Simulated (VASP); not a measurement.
The system is Tl4Te.

```
CELL_PARAMETERS angstrom
5.63928 0.00000 0.00000
0.00000 5.63928 0.00000
0.00000 0.00000 5.63928
ATOMIC_POSITIONS crystal
Tl 0.78753 0.78753 0.78753
Tl 0.21247 0.21247 0.78753
Tl 0.21247 0.78753 0.21247
Tl 0.78753 0.21247 0.21247
Te 0.50000 0.50000 0.50000
```

The cell was generated, and may not be a known phase.

| Quantity | Value |
| --- | --- |
| Program | VASP 6.6.1 |
| Task | relaxation of cell and atoms |
| Functional | PBE |
| Potentials or basis | VASP PAW PBE potentials, release 64 (Tl_d, Te) |
| Cutoff | 500 eV |
| k mesh | 3 × 3 × 3 |
| Occupations | gaussian, width 0.2 eV |
| Spin | no spin polarisation |

At the start: pressure 4.3 GPa; volume 35.87 Å³/atom.

**Question.** How do energy, volume and symmetry change on relaxing?

**Answer.** Over 5 steps the energy falls by 96.4 meV/atom and the volume is 41.87 Å³/atom (+16.7 %); space group P-43m (No. 215, to 0.1 Å) before and after.

The path:
```csv
step,energy change (eV),largest force (eV/Å),pressure (GPa),volume (Å³)
1,0.0000,1.1197,4.28,179.34
2,-0.4700,0.2111,0.35,205.35
3,-0.4796,0.0866,-0.15,210.85
4,-0.4796,0.1009,-0.09,210.19
5,-0.4818,0.0788,-0.06,209.33
```

Final structure:
```xyz
5
Lattice="5.9376 0.0000 0.0000 0.0000 5.9376 0.0000 0.0000 0.0000 5.9376" Properties=species:S:1:pos:R:3 pbc="T T T"
Tl    4.7173    4.7173    4.7173
Tl    1.2204    1.2204    4.7173
Tl    1.2204    4.7173    1.2204
Tl    4.7173    1.2204    1.2204
Te    2.9688    2.9688    2.9688
```

Caveat: the k points lie up to 0.35 Å⁻¹ apart in the final cell, too coarse for converged energies and pressures of a metal; the volume moved by over 15 % at a fixed basis, so the end points are rough; the relaxation stopped at a loose force limit of 0.08 eV/Å, so its end isn't a converged minimum.

Timing: the PBE cell relaxation behind this (5 atoms in its input) needed 2.7 min of wall time on one MPI rank of Intel Xeon 8481C. Command: `mpirun -np 1 vasp_std > vasp.out`. The host was shared with other jobs.
